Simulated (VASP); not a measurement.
Input of a VASP 6.6.1 run:

INCAR

```
ALGO = Normal
DIPOL = 0.5 0.5 0.462
EDIFF = 1E-6
ENCUT = 520
GGA = PE
GGA_COMPAT = F
IDIPOL = 3
ISIF = 2
ISMEAR = -1
LASPH = T
LCHARG = F
LDIPOL = T
LREAL = F
LWAVE = F
NBANDS = 11
NELM = 120
NELMDL = -8
PREC = Accurate
SIGMA = 0.05
```

File KPOINTS:

```
k-points
0
Gamma
  21 21 1
```

The input POSCAR:

```
C
1.0
    2.4665109626      0.0000000000      0.0000000000
   -1.2332554813      2.1360611523      0.0000000000
    0.0000000000      0.0000000000     23.8000000000
C
2
Direct
    0.3333333333      0.6666666667      0.4621848740
    0.6666666667      0.3333333333      0.4621848740
```

Potentials or basis: VASP PAW PBE potentials, release 64 (C).

Launch:

```sh
$ cat potpaw_PBE.64/C/POTCAR > POTCAR
$ mpirun -np 1 vasp_std > vasp.out
```

**Question.** Predict the band gap on the k mesh.

**Answer.** Zero (filled and empty bands touch).

The PBE single point behind this (2 atoms in its input) took 65 s of wall time on one MPI rank of Intel Xeon 8481C. The host was shared, so the time is rough.
